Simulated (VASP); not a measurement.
# Na (R-3m) in VASP: notebook, part 2 of 2

VASP 6.6.1. The steps go on from the part before.

### 4 Single point, PBE (equal xy, yz and zx shear strains of +3 %)

The input, INCAR:

```
SYSTEM = Na
PREC = Accurate ; ENCUT = 520
EDIFF = 1E-7 ; ISMEAR = -1
SIGMA = 0.05 ; LREAL = .False.
LASPH = .True. ; NELM = 80
ALGO = Normal ; ISIF = 2
LWAVE = .False. ; LCHARG = .True.
GGA = PE ; LELF = .True.
LVHAR = .True. ; NBANDS = 10
```

The input, KPOINTS:

```
regular mesh
0
Gamma
  12 12 12
  0 0 0
```

The input, POSCAR:

```
Na
1.0
   -2.0539750000      2.1175000000      2.1175000000
    2.1175000000     -2.0539750000      2.1175000000
    2.1175000000      2.1175000000     -2.0539750000
Na
1
Direct
    0.0000000000      0.0000000000      0.0000000000
```

Potentials or basis: VASP PAW PBE potentials, release 64 (Na_pv).

The run is started by

```console
> cat potpaw_PBE.64/Na_pv/POTCAR > POTCAR
> mpirun -np 1 vasp_std > vasp.out
```

OUTCAR:

```text
SYSTEM = Na
   PREC = Accurate
   ENCUT = 520
   EDIFF = 1E-7
   ISMEAR = -1
   LREAL = .False.
   LASPH = .True.
   NELM = 80
   ISIF = 2
   GGA = PE

 ion  position               nearest neighbor table
   1  0.000  0.000  0.000-

  LATTYP: Found a trigonal (rhomboedric) cell.
 ALAT       =     3.6313118567
 COS(alpha) =    -0.3196300452

  Lattice vectors:

 A1 = (  -2.0539750000,   2.1175000000,   2.1175000000)
 A2 = (   2.1175000000,  -2.0539750000,   2.1175000000)
 A3 = (   2.1175000000,   2.1175000000,  -2.0539750000)

Analysis of symmetry for initial positions (statically):
=====================================================================
 Subroutine PRICEL returns:
 Original cell was already a primitive cell.

 Routine SETGRP: Setting up the symmetry group for a
 trigonal (rhombohedral) supercell.

 Subroutine GETGRP returns: Found 12 space group operations
 (whereof 12 operations were pure point group operations)
 out of a pool of 12 trial point group operations.

The static configuration has the point symmetry D_3d.

Analysis of symmetry for dynamics (positions and initial velocities):
=====================================================================
 Subroutine PRICEL returns:
 Original cell was already a primitive cell.

 Routine SETGRP: Setting up the symmetry group for a
 trigonal (rhombohedral) supercell.

 Subroutine GETGRP returns: Found 12 space group operations
 (whereof 12 operations were pure point group operations)
 out of a pool of 12 trial point group operations.

The dynamic configuration has the point symmetry D_3d.

 Subroutine INISYM returns: Found 12 space group operations
 (whereof 12 operations are pure point group operations),
 and found     1 'primitive' translations

----------------------------------------------------------------------------------------

[... 112 lines left out ...]
  Fermi-wavevector in a.u.,A,eV,Ry     =   0.931882  1.761001 11.815351  0.868404
  Thomas-Fermi vector in A             =   2.058422
   LORBIT       =      0    0 simple, 1 ext, 2 COOP (PROOUT), +10 PAW based schemes
   GGA     = PE    functional components
   LHFCALC =     F    Hartree Fock is set to
   AEXX    =    0.0000 exact exchange contribution
   IVDW    =     0    specifies the selected vdW correction
   LEPSILON=     F    determine dielectric tensor
   LRPA    =     F    only Hartree local field effects (RPA)
 non-spin polarized calculation
  energy-cutoff  :      520.00
  volume of cell :       37.95
 maximum number of plane-waves:      1035
   NGX = 13   NGY = 13   NGZ = 13

 number of electron       7.0000002 magnetization

 Free energy of the ion-electron system (eV)
  ---------------------------------------------------
  ext. energy  EPLUGINS =         0.00000000
  ---------------------------------------------------
  free energy    TOTEN  =        -1.30935938 eV

  energy without entropy =       -1.30457861  energy(sigma->0) =       -1.30696900

 E-fermi :   0.2365     XC(G=0):  -6.4413

 val. band max:        0.2240038496   @ k =  -0.3333   0.4167   0.1667
 cond. band min:       0.2572103436   @ k =  -0.4167   0.3333   0.2500
 fundamental gap:      0.0332064940
 Fermi energy:         0.2364913935

 k-point     1 :       0.0000    0.0000    0.0000
  band No.  band energies     occupation
      1     -24.6606      2.00000
      2     -24.6606      2.00000
      3     -24.6594      2.00000
      4      -2.9665      2.00000
      5      11.6091      0.00000
      6      11.6091      0.00000
      7      11.9846      0.00000
      8      12.9701      0.00000
      9      12.9729      0.00000
     10      13.0190      0.00000
[... 287 lines left out ...]
 k-point    24 :      -0.4167    0.1667    0.0000
  band No.  band energies     occupation
      1     -24.6867      2.00000
      2     -24.6679      2.00000
      3     -24.6626      2.00000
      4      -0.7193      2.00000
      5       4.3564      0.00000
      6       6.2741      0.00000
      7       9.1250      0.00000
      8      11.2187      0.00000
      9      13.0573      0.00000
     10      14.2243      0.00000

 [... further k-points ...]

------------------------ aborting loop because EDIFF is reached ----------------------------------------

  FORCE on cell =-STRESS in cart. coord.  units (eV):
  Direction    XX          YY          ZZ          XY          YZ          ZX
  --------------------------------------------------------------------------------------
  -------------------------------------------------------------------------------------
  Total       -0.0441583     -0.0441583     -0.0441583     -0.0327407     -0.0327407     -0.0327407
  in kB       -1.8641597     -1.8641597     -1.8641597     -1.3821612     -1.3821612     -1.3821612
  external PRESSURE =      -1.8641597 kB  Pullay stress =       0.0000000 kB

 VOLUME and BASIS-vectors are now :
 -----------------------------------------------------------------------------
  energy-cutoff  :      520.00
  volume of cell :       37.95
      direct lattice vectors                 reciprocal lattice vectors
    -2.053975000  2.117500000  2.117500000    -0.006982234  0.232741125  0.232741125
     2.117500000 -2.053975000  2.117500000     0.232741125 -0.006982234  0.232741125
     2.117500000  2.117500000 -2.053975000     0.232741125  0.232741125 -0.006982234

 POSITION                                       TOTAL-FORCE (eV/Angst)
 -----------------------------------------------------------------------------------
      0.00000      0.00000      0.00000        -0.000000      0.000000      0.000000
 -----------------------------------------------------------------------------------
    total drift:                               -0.000000     -0.000000     -0.000000

  FREE ENERGIE OF THE ION-ELECTRON SYSTEM (eV)
  ---------------------------------------------------
  free  energy   TOTEN  =        -1.3093593829 eV

  energy  without entropy=       -1.3045786144  energy(sigma->0) =       -1.30696900
```

OSZICAR:

```text
N       E                     dE             d eps       ncg     rms          rms(c)
DAV:   1     0.275222750786E+02    0.27522E+02   -0.37607E+03  3794   0.572E+02
DAV:   2    -0.714048150327E+00   -0.28236E+02   -0.28111E+02  3914   0.146E+02
DAV:   3    -0.130488664015E+01   -0.59084E+00   -0.59040E+00  4606   0.233E+01
DAV:   4    -0.130989408046E+01   -0.50074E-02   -0.50071E-02  4536   0.209E+00
DAV:   5    -0.130996276685E+01   -0.68686E-04   -0.68686E-04  4354   0.238E-01    0.204E-01
DAV:   6    -0.130961095080E+01    0.35182E-03   -0.48723E-04  4472   0.264E-01    0.137E-01
DAV:   7    -0.130936591058E+01    0.24504E-03   -0.99767E-04  4188   0.315E-01    0.159E-02
DAV:   8    -0.130935881180E+01    0.70988E-05   -0.46409E-05  4634   0.112E-01    0.231E-03
DAV:   9    -0.130935926384E+01   -0.45204E-06   -0.23755E-07  4302   0.491E-03    0.104E-03
DAV:  10    -0.130935940293E+01   -0.13909E-06   -0.55707E-08  4254   0.226E-03    0.129E-04
DAV:  11    -0.130935938289E+01    0.20043E-07   -0.11859E-09  2196   0.334E-04
   1 F= -.13093594E+01 E0= -.13069690E+01  d E =-.478077E-02
```

Run time: 35 s. Hardware: 1 thread of Intel Xeon Platinum 8488C (Sapphire Rapids), shared host; peak memory 0.19 GiB.

What came out:

- Free energy: -1.3094 eV
- Pressure: -0.2 GPa
- Band gap on the k mesh: zero (an odd number of electrons rules out a gap without spin polarisation)

Levels at points of the mesh, in eV from the Fermi level:
```
           k point  band 1  band 2  band 3  band 4  band 5  band 6  band 7
(0.00, 0.00, 0.00)  -24.90  -24.90  -24.90   -3.20   11.37   11.37   11.75
(0.50, 0.00, 0.00)  -24.93  -24.91  -24.90    0.68    1.09    8.22    9.18
(0.50, 0.50, 0.00)  -24.93  -24.91  -24.90    0.89    1.35    7.97    8.47
(0.50, 0.50, 0.50)  -24.92  -24.92  -24.91    4.51    4.51    4.82    4.82
```

Caveat: the cell differs from its parent crystal (equal xy, yz and zx shear strains of +3 %).

### 5 Overview

| cell | gap on the mesh (eV) | pressure (GPa) |
| --- | --- | --- |
| a = 3.692 Å, angles 110.0°, 1 atom | none | -0.2 |
| a = 3.655 Å, angles 109.2°, 1 atom | none | -0.2 |
| a = 3.631 Å, angles 108.6°, 1 atom | none | -0.2 |

Alike in all rows: task single point; level PBE; potentials or basis VASP PAW PBE potentials, release 64 (Na_pv); no spin polarisation; k mesh 12 × 12 × 12; cutoff (eV) 520; smearing fermi-dirac 0.05 eV.

Total energies depend on the potentials used, so only differences within one code and one set of settings carry meaning.

The gap in the log of VASP goes by the Fermi energy; the results here count the filled bands.